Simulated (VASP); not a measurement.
## Ag: single point with PBEsol

Ag:

```xyz
1
Lattice="1.5515 0.8958 2.0035 -1.5515 0.8958 2.0035 0.0000 -1.7915 2.0035" Properties=species:S:1:pos:R:3 pbc="T T T"
Ag    0.0000    0.0000    0.0000
```

* Program: VASP 6.6.1
* Task: single point
* Functional: PBEsol
* Potentials or basis: VASP PAW PBE potentials, release 64 (Ag)
* Cutoff: 500 eV
* k mesh: 9 × 9 × 9
* Occupations: gaussian, width 0.1 eV
* Spin: no spin polarisation

| Property | Result |
| --- | --- |
| Pressure | 5.6 GPa |

Stress tensor (GPa, compression positive):
```
-0.33  0.00  0.00
 0.00 -0.33  0.00
 0.00  0.00 17.38
```

Levels at points of the mesh, in eV from the Fermi level:
| k point | band 3 | band 4 | band 5 | band 6 | band 7 | band 8 | band 9 | band 10 |
| --- | --- | --- | --- | --- | --- | --- | --- | --- |
| (0.00, 0.00, 0.00) | -5.55 | -3.57 | -3.26 | -3.26 | 15.46 | 17.73 | 17.73 | 23.89 |

It took 16 s on 1 thread of Intel Xeon 8259CL, on a shared host, peak memory 0.13 GiB.

Caveat: the PAW data sets were made with another functional, which shifts forces and pressure a little.
